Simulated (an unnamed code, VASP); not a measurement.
# Two plane-wave programs on Ni

```
Ni
1.0
     4.46825    0.00000    0.00000
     0.00000    4.46825    0.00000
     0.00000    0.00000    4.46825
Ni
8
Direct
  0.50000 0.50000 0.50000
  0.00000 0.00000 0.00000
  0.25000 0.00000 0.50000
  0.50000 0.25000 0.00000
  0.50000 0.75000 0.00000
  0.75000 0.00000 0.50000
  0.00000 0.50000 0.75000
  0.00000 0.50000 0.25000
```

Alike in both runs: functional PBE; k mesh 4 × 4 × 4; occupations gaussian, width 0.1 eV; collinear spin.

The unnamed code relaxed the structure, and its values are those at the end. VASP's run is a single point on that final structure, the one shown.

```csv
,VASP,unnamed code
version,VASP 6.6.1,unnamed code
potentials or method,"VASP PAW PBE potentials, release 64 (Ni)","scalar-relativistic, plane waves, PAW"
plane-wave cutoff (eV),520,420
valence electrons in the cell,80,144
```

The unnamed code gave:

```
gap on the k mesh at the Fermi level (eV)                     : none
pressure (GPa)                                                : 0.3
net moment per atom (μB)                                      : 0.62
size of the moment on the site where the two differ most (μB) : 0.65
```

**Question.** Which values does VASP return?

**Answer.** gap on the k mesh at the Fermi level (eV): none; pressure (GPa): 0.1; net moment per atom (μB): 0.60; size of the moment on the site where the two differ most (μB): 0.60.

Site moments also hang on the region over which each program counts them. A gap of «none» marks a metal or a gap that the smearing closes. The functional is the same, so the differences come from potentials, cutoffs and numerics. VASP's potentials hold 80 valence electrons a cell and the unnamed code's 144, so a difference there can come from the potentials and not from the codes.
